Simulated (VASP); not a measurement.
# Co (P6_3/mmc) in VASP: further runs

Co is run at these levels: PBEsol; tasks: single point.

Program: VASP 6.6.1. These are calculated values, not measurements. Logs are shortened: lines on timing, memory, paths and dates and some standing lists are left out, and cuts for length are marked.

### Step 1. The cell of the first run

The structure is hexagonal, space group P6_3/mmc (No. 194). Conventional cell: a = 2.485 Å, b = 2.485 Å, c = 4.036 Å, α = 90.00°, β = 90.00°, γ = 120.00°. Within 3.3 Å of Co (site symmetry -6m2) lie 12 Co at 2.48 Å.

### Step 2. Single point, PBEsol, collinear spin, ferromagnetic start (10.79 Å³/atom)

The input, INCAR:

```
PREC = Accurate
ENCUT = 520
EDIFF = 1E-6
ISMEAR = -1
SIGMA = 0.05
LREAL = False
LASPH = True
NELM = 150
ALGO = Normal
ISIF = 2
LWAVE = False
LCHARG = True
ISPIN = 2
MAGMOM = 2 2
LORBIT = 11
LMAXMIX = 4
GGA = PS
LELF = True
LVHAR = True
NBANDS = 20
```

The input, KPOINTS:

```
regular mesh
0
Gamma
  19 19 10
```

The input, POSCAR:

```
Co
1.0
    2.4849561438      0.0000000000      0.0000000000
   -1.2424780719      2.1520351478      0.0000000000
    0.0000000000      0.0000000000      4.0357094384
Co
2
Direct
    0.3333333333      0.6666666667      0.2500000000
    0.6666666667      0.3333333333      0.7500000000
```

Potentials or basis: VASP PAW PBE potentials, release 64 (Co).

Command:

```bash
$ cat potpaw_PBE.64/Co/POTCAR > POTCAR
$ mpirun -np 1 vasp_std > vasp.out
```

OUTCAR:

```text
PREC = Accurate
   ENCUT = 520
   EDIFF = 1E-6
   ISMEAR = -1
   LREAL = False
   LASPH = True
   NELM = 150
   ISIF = 2
   ISPIN = 2
   LORBIT = 11
   GGA = PS

 ion  position               nearest neighbor table
   1  0.333  0.667  0.250-   2 2.48   2 2.48   2 2.48   2 2.48   2 2.48   2 2.48
   2  0.667  0.333  0.750-   1 2.48   1 2.48   1 2.48   1 2.48   1 2.48   1 2.48

  LATTYP: Found a hexagonal cell.
 ALAT       =     2.4849561438
 C/A-ratio  =     1.6240566050

  Lattice vectors:

 A1 = (   2.4849561438,   0.0000000000,   0.0000000000)
 A2 = (  -1.2424780719,   2.1520351478,   0.0000000000)
 A3 = (   0.0000000000,   0.0000000000,   4.0357094384)

Analysis of symmetry for initial positions (statically):
=====================================================================
 Subroutine PRICEL returns:
 Original cell was already a primitive cell.

 Routine SETGRP: Setting up the symmetry group for a
 hexagonal supercell.

 Subroutine GETGRP returns: Found 24 space group operations
 (whereof 12 operations were pure point group operations)
 out of a pool of 24 trial point group operations.

The static configuration has the point symmetry D_3d.
 The point group associated with its full space group is D_6h.

Analysis of symmetry for dynamics (positions and initial velocities):
=====================================================================
 Subroutine PRICEL returns:
 Original cell was already a primitive cell.

 Routine SETGRP: Setting up the symmetry group for a
 hexagonal supercell.

 Subroutine GETGRP returns: Found 24 space group operations
 (whereof 12 operations were pure point group operations)
 out of a pool of 24 trial point group operations.

The dynamic configuration has the point symmetry D_3d.
 The point group associated with its full space group is D_6h.

Analysis of structural, dynamic, and magnetic symmetry:
=====================================================================
 Subroutine PRICEL returns:
 Original cell was already a primitive cell.

 Routine SETGRP: Setting up the symmetry group for a
 hexagonal supercell.

 Subroutine GETGRP returns: Found 24 space group operations
 (whereof 12 operations were pure point group operations)
 out of a pool of 24 trial point group operations.

The overall configuration has the point symmetry D_3d.
 The point group associated with its full space group is D_6h.

 Subroutine INISYM returns: Found 24 space group operations
 (whereof 12 operations are pure point group operations),
 and found     1 'primitive' translations

----------------------------------------------------------------------------------------

                                     Primitive cell

  volume of cell :      21.5818

  direct lattice vectors                    reciprocal lattice vectors
     2.484956144  0.000000000  0.000000000     0.402421589  0.232338213  0.000000000
    -1.242478072  2.152035148  0.000000000     0.000000000  0.464676425  0.000000000
     0.000000000  0.000000000  4.035709438     0.000000000  0.000000000  0.247787908

  length of vectors
     2.484956144  2.484956144  4.035709438     0.464676425  0.464676425  0.247787908

  position of ions in fractional coordinates (direct lattice)
     0.333333333  0.666666667  0.250000000
     0.666666667  0.333333333  0.750000000

  ion indices of the primitive-cell ions
   primitive index   ion index
                 1           1
                 2           2

----------------------------------------------------------------------------------------

 KPOINTS: regular mesh

Automatic generation of k-mesh.
 Grid dimensions read from file:
 generate k-points for:   19   19   10

 Generating k-lattice:

  Cartesian coordinates                     Fractional coordinates (reciprocal lattice)
     0.021180084  0.012228327  0.000000000     0.052631579  0.000000000  0.000000000
     0.000000000  0.024456654  0.000000000     0.000000000  0.052631579  0.000000000
     0.000000000  0.000000000  0.024778791     0.000000000  0.000000000  0.100000000

  Length of vectors
     0.024456654  0.024456654  0.024778791

  Shift w.r.t. Gamma in fractional coordinates (k-lattice)
     0.000000000  0.000000000  0.000000000

 Subroutine IBZKPT returns following result:
 ===========================================

 Found    240 irreducible k-points:

 Following reciprocal coordinates:
            Coordinates               Weight
  0.000000  0.000000  0.000000      1.000000
  0.052632 -0.000000  0.000000      6.000000
  0.105263 -0.000000  0.000000      6.000000
  0.157895  0.000000  0.000000      6.000000
  0.210526 -0.000000  0.000000      6.000000
  0.263158 -0.000000  0.000000      6.000000
[... 16 lines left out ...]
  0.263158  0.105263  0.000000     12.000000
  0.315789  0.105263  0.000000     12.000000
 [... further k-points ...]
   k-points           NKPTS =    240   k-points in BZ     NKDIM =    240   number of bands    NBANDS=     20
   number of dos      NEDOS =    301   number of ions     NIONS =      2
   total plane-waves  NPLWV =   9720
   dimension x,y,z NGX =    18 NGY =   18 NGZ =   30
   dimension x,y,z NGXF=    36 NGYF=   36 NGZF=   60
   ions per type =               2
   NGX,Y,Z   is equivalent  to a cutoff of  12.04, 12.04, 12.36 a.u.
   NGXF,Y,Z  is equivalent  to a cutoff of  24.08, 24.08, 24.72 a.u.
 SYSTEM =  unknown system
   PREC   = accura    normal or accurate (medium, high low for compatibility)
   ISTART =      0    job   : 0-new  1-cont  2-samecut
   ICHARG =      2    charge: 1-file 2-atom 10-const
   ISPIN  =      2    spin polarized calculation?
   LNONCOLLINEAR =      F non collinear calculations
   LSORBIT =      F    spin-orbit coupling
   LASPH  =      T    aspherical Exc in radial PAW
   ENCUT  =  520.0 eV  38.22 Ry    6.18 a.u.   4.62  4.62  7.50*2*pi/ulx,y,z
   NELM   =    150;   NELMIN=  2; NELMDL= -5     # of ELM steps
   EDIFF  = 0.1E-05   stopping-criterion for ELM
   LREAL  =      F    real-space projection
   EDIFFG = 0.1E-04   stopping-criterion for IOM
   NSW    =      0    number of steps for IOM
   IBRION =     -1    ionic relax: 0-MD 1-quasi-New 2-CG
   NFREE  =      0    steps in history (QN), initial steepest desc. (CG)
   ISIF   =      2    stress and relaxation
   ISYM   =      2    0-nonsym 1-usesym 2-fastsym
   POTIM  = 0.5000    time-step for ionic-motion
   TEBEG  =    0.0;   TEEND  =   0.0 temperature during run
   PSTRESS=    0.0 pullay stress
   NELECT =      18.0000    total number of electrons
   NUPDOWN=      -1.0000    fix difference up-down
   EMIN   =  10.00;   EMAX   =-10.00  energy-range for DOS
   EFERMI =   0.00;   METHOD = LEGACY
   ISMEAR =    -1;   SIGMA  =   0.05  broadening in eV -4-tet -1-fermi 0-gaus
   EFERMI_NEDOS =   21; number of points for ismear=-14 and -15
   IALGO  =     38    algorithm
   IMIX   =      4    mixing-type and parameters
     AMIX     =   0.40;   BMIX     =  1.00
     AMIX_MAG =   1.60;   BMIX_MAG =  1.00
  volume/ion in A,a.u.               =      10.79        72.82
  Fermi-wavevector in a.u.,A,eV,Ry     =   1.541001  2.912070 32.309551  2.374685
  Thomas-Fermi vector in A             =   2.647009
   LORBIT       =     11    0 simple, 1 ext, 2 COOP (PROOUT), +10 PAW based schemes
   GGA     = PS    functional components
   LHFCALC =     F    Hartree Fock is set to
   AEXX    =    0.0000 exact exchange contribution
   IVDW    =     0    specifies the selected vdW correction
   LEPSILON=     F    determine dielectric tensor
   LRPA    =     F    only Hartree local field effects (RPA)
 spin polarized calculation
  energy-cutoff  :      520.00
  volume of cell :       21.58
 maximum number of plane-waves:       594
   NGX =  9   NGY =  9   NGZ = 15

 number of electron      18.0000005 magnetization       3.1968446

 Free energy of the ion-electron system (eV)
  ---------------------------------------------------
  ext. energy  EPLUGINS =         0.00000000
  ---------------------------------------------------
  free energy    TOTEN  =       -15.45074139 eV

  energy without entropy =      -15.43555962  energy(sigma->0) =      -15.44315051

 E-fermi :  10.1461     XC(G=0): -13.6107

 val. band max:       10.1399658315   @ k =   0.4211  -0.0000   0.2000
 cond. band min:      10.1512019018   @ k =   0.1053   0.0526   0.3000
 fundamental gap:      0.0112360703
 Fermi energy:        10.1460934548

 spin component 1

 k-point     1 :       0.0000    0.0000    0.0000
  band No.  band energies     occupation
      1       1.1438      1.00000
      2       4.9734      1.00000
      3       7.5259      1.00000
      4       7.5735      1.00000
      5       7.5735      1.00000
      6       7.8854      1.00000
[... 12 lines left out ...]
     19      36.1575      0.00000
     20      36.1575      0.00000

 k-point     2 :       0.0526   -0.0000    0.0000
  band No.  band energies     occupation
      1       1.2420      1.00000
      2       5.0341      1.00000
      3       7.4158      1.00000
      4       7.6199      1.00000
      5       7.6708      1.00000
      6       7.8620      1.00000
[... 12 lines left out ...]
     19      37.4525      0.00000
     20      37.9535      0.00000

 k-point     3 :       0.1053   -0.0000    0.0000
  band No.  band energies     occupation
      1       1.5327      1.00000
      2       5.2048      1.00000
      3       7.2581      1.00000
      4       7.7521      1.00000
      5       7.7558      1.00000
      6       7.8463      1.00000
[... 12 lines left out ...]
     19      36.6311      0.00000
     20      39.2982      0.00000

 k-point     4 :       0.1579    0.0000    0.0000
  band No.  band energies     occupation
      1       2.0031      1.00000
      2       5.4472      1.00000
      3       7.0836      1.00000
      4       7.4325      1.00000
      5       7.6721      1.00000
      6       7.9715      1.00000
[... 429 lines left out ...]
 k-point    23 :       0.2632    0.1053    0.0000
  band No.  band energies     occupation
      1       4.3461      1.00000
      2       5.9015      1.00000
      3       6.1645      1.00000
      4       6.7375      1.00000
      5       7.4623      1.00000
      6       7.6648      1.00000
[... 12 lines left out ...]
     19      34.0887      0.00000
     20      35.5466      0.00000

 k-point    24 :       0.3158    0.1053    0.0000
  band No.  band energies     occupation
      1       4.9646      1.00000
      2       5.7750      1.00000
      3       5.9415      1.00000
      4       6.8982      1.00000
      5       7.3983      1.00000
      6       7.7831      1.00000
[... 12 lines left out ...]
     19      33.4875      0.00000
     20      35.1805      0.00000

 [... further k-points ...]

 spin component 2

 k-point     1 :       0.0000    0.0000    0.0000
  band No.  band energies     occupation
      1       1.2019      1.00000
      2       5.9190      1.00000
      3       9.1269      1.00000
      4       9.1798      1.00000
      5       9.1798      1.00000
      6       9.5433      0.99999
[... 12 lines left out ...]
     19      36.4960      0.00000
     20      36.4960      0.00000

 k-point     2 :       0.0526   -0.0000    0.0000
  band No.  band energies     occupation
      1       1.3004      1.00000
      2       5.9875      1.00000
      3       8.9961      1.00000
      4       9.2306      1.00000
      5       9.2908      1.00000
      6       9.5130      1.00000
[... 12 lines left out ...]
     19      37.7958      0.00000
     20      38.2272      0.00000

 k-point     3 :       0.1053   -0.0000    0.0000
  band No.  band energies     occupation
      1       1.5927      1.00000
      2       6.1821      1.00000
      3       8.8041      1.00000
      4       9.0544      1.00000
      5       9.3786      1.00000
      6       9.3797      1.00000
[... 12 lines left out ...]
     19      36.5827      0.00000
     20      39.6212      0.00000

 k-point     4 :       0.1579    0.0000    0.0000
  band No.  band energies     occupation
      1       2.0678      1.00000
      2       6.4672      1.00000
      3       8.5133      1.00000
      4       8.5808      1.00000
      5       9.2705      1.00000
      6       9.6174      0.99997
[... 429 lines left out ...]
 k-point    23 :       0.2632    0.1053    0.0000
  band No.  band energies     occupation
      1       4.5519      1.00000
      2       7.1436      1.00000
      3       7.3341      1.00000
      4       7.9621      1.00000
      5       9.0400      1.00000
      6       9.1737      1.00000
[... 12 lines left out ...]
     19      34.4409      0.00000
     20      35.9329      0.00000

 k-point    24 :       0.3158    0.1053    0.0000
  band No.  band energies     occupation
      1       5.3532      1.00000
      2       7.0248      1.00000
      3       7.1374      1.00000
      4       7.9747      1.00000
      5       8.9629      1.00000
      6       9.3173      1.00000
[... 12 lines left out ...]
     19      33.8432      0.00000
     20      35.5717      0.00000

 [... further k-points ...]

------------------------ aborting loop because EDIFF is reached ----------------------------------------

  FORCE on cell =-STRESS in cart. coord.  units (eV):
  Direction    XX          YY          ZZ          XY          YZ          ZX
  --------------------------------------------------------------------------------------
  -------------------------------------------------------------------------------------
  Total       -1.2058716     -1.2058716     -1.4357916     -0.0000000     -0.0000000      0.0000000
  in kB      -89.5207421    -89.5207421   -106.5894019     -0.0000000     -0.0000000      0.0000000
  external PRESSURE =     -95.2102954 kB  Pullay stress =       0.0000000 kB

 VOLUME and BASIS-vectors are now :
 -----------------------------------------------------------------------------
  energy-cutoff  :      520.00
  volume of cell :       21.58
      direct lattice vectors                 reciprocal lattice vectors
     2.484956144  0.000000000  0.000000000     0.402421589  0.232338213  0.000000000
    -1.242478072  2.152035148  0.000000000     0.000000000  0.464676425  0.000000000
     0.000000000  0.000000000  4.035709438     0.000000000  0.000000000  0.247787908

 POSITION                                       TOTAL-FORCE (eV/Angst)
 -----------------------------------------------------------------------------------
     -0.00000      1.43469      1.00893        -0.000000     -0.000000      0.000000
      1.24248      0.71735      3.02678         0.000000      0.000000      0.000000
 -----------------------------------------------------------------------------------
    total drift:                               -0.000000      0.000000     -0.000000

  FREE ENERGIE OF THE ION-ELECTRON SYSTEM (eV)
  ---------------------------------------------------
  free  energy   TOTEN  =       -15.4507413886 eV

  energy  without entropy=      -15.4355596218  energy(sigma->0) =      -15.44315051

 total charge

# of ion       s       p       d       tot
------------------------------------------
    1        0.491   0.529   7.261   8.281
    2        0.491   0.529   7.261   8.281
--------------------------------------------------
tot          0.982   1.058  14.523  16.563

 magnetization (x)

# of ion       s       p       d       tot
------------------------------------------
    1       -0.015  -0.051   1.679   1.613
    2       -0.015  -0.051   1.679   1.613
--------------------------------------------------
tot         -0.030  -0.102   3.358   3.226
```

Wall time 84 s (1 thread of Intel Xeon 8481C, shared host); peak memory 0.25 GiB.

What came out:

* Free energy: -15.4507 eV
* Pressure: -9.5 GPa
* Net moment: 3.20 μB per cell
* Site moments: Co +1.61 μB
* Valence electrons inside the program's atomic spheres: Co 8.28

Levels at points of the mesh, in eV from the Fermi level:
Spin up:
```csv
k point,band 7,band 8,band 9,band 10,band 11,band 12,band 13,band 14,band 15,band 16
"(0.00, 0.00, 0.00)",-2.26,-1.89,-1.89,-0.79,-0.79,-0.19,6.32,22.02,24.66,24.66
"(0.00, 0.00, 0.50)",-2.64,-2.64,-1.11,-1.11,-1.11,-1.11,14.93,14.93,22.74,22.74
```
Spin down:
| k point | band 3 | band 4 | band 5 | band 6 | band 7 | band 8 | band 9 | band 10 | band 11 | band 12 |
| --- | --- | --- | --- | --- | --- | --- | --- | --- | --- | --- |
| (0.00, 0.00, 0.00) | -1.02 | -0.97 | -0.97 | -0.60 | -0.60 | -0.17 | -0.16 | -0.16 | 1.06 | 1.06 |
| (0.00, 0.00, 0.50) | -1.56 | -1.56 | -1.03 | -1.03 | -1.03 | -1.03 | 0.71 | 0.71 | 0.71 | 0.71 |

Caveat: the cell stands under tension; the PAW data sets were made with another functional, which shifts forces and pressure a little.

### Step 3. Single point, PBEsol, collinear spin, ferromagnetic start (11.13 Å³/atom)

This run uses another cell than the first one, of 11.13 Å³/atom.

INCAR: that of step 2 with these lines changed.

```diff
@@ -11,3 +11,3 @@
 LWAVE = False
-LCHARG = True
+LCHARG = False
 ISPIN = 2
@@ -17,4 +17,2 @@
 GGA = PS
-LELF = True
-LVHAR = True
 NBANDS = 20
```

KPOINTS is that of step 2.

The input, POSCAR:

```
Co
1.0
    2.5105760544      0.0000000000      0.0000000000
   -1.2552880272      2.1742226413      0.0000000000
    0.0000000000      0.0000000000      4.0773176236
Co
2
Direct
    0.3333333333      0.6666666667      0.2500000000
    0.6666666667      0.3333333333      0.7500000000
```

Potentials or basis: VASP PAW PBE potentials, release 64 (Co).

Command:

```bash
$ cat potpaw_PBE.64/Co/POTCAR > POTCAR
$ mpirun -np 1 vasp_std > vasp.out
```

Wall time 97 s (1 thread of Intel Xeon 8481C, shared host); peak memory 0.26 GiB.

Results (log left out):

* Free energy: -15.3989 eV
* Pressure: -15.0 GPa
* Net moment: 3.25 μB per cell
* Site moments: Co +1.65 μB
* Valence electrons inside the program's atomic spheres: Co 8.22

Stress tensor (GPa, compression positive):
```
-14.51   0.00   0.00
  0.00 -14.51   0.00
  0.00   0.00 -16.07
```

Levels at points of the mesh, in eV from the Fermi level:
Spin up:
```
           k point  band 9  band 10  band 11  band 12  band 13  band 14
(0.00, 0.00, 0.00)   -1.90    -0.85    -0.85    -0.17     6.05    21.76
(0.00, 0.00, 0.50)   -1.15    -1.15    -1.15    -1.15    14.57    14.57
```
Spin down:
```
           k point  band 5  band 6  band 7  band 8  band 9  band 10
(0.00, 0.00, 0.00)   -0.91   -0.56   -0.56   -0.17   -0.13    -0.13
(0.00, 0.00, 0.50)   -0.96   -0.96   -0.96   -0.96    0.70     0.70
```

Caveat: the cell stands under tension; the PAW data sets were made with another functional, which shifts forces and pressure a little.
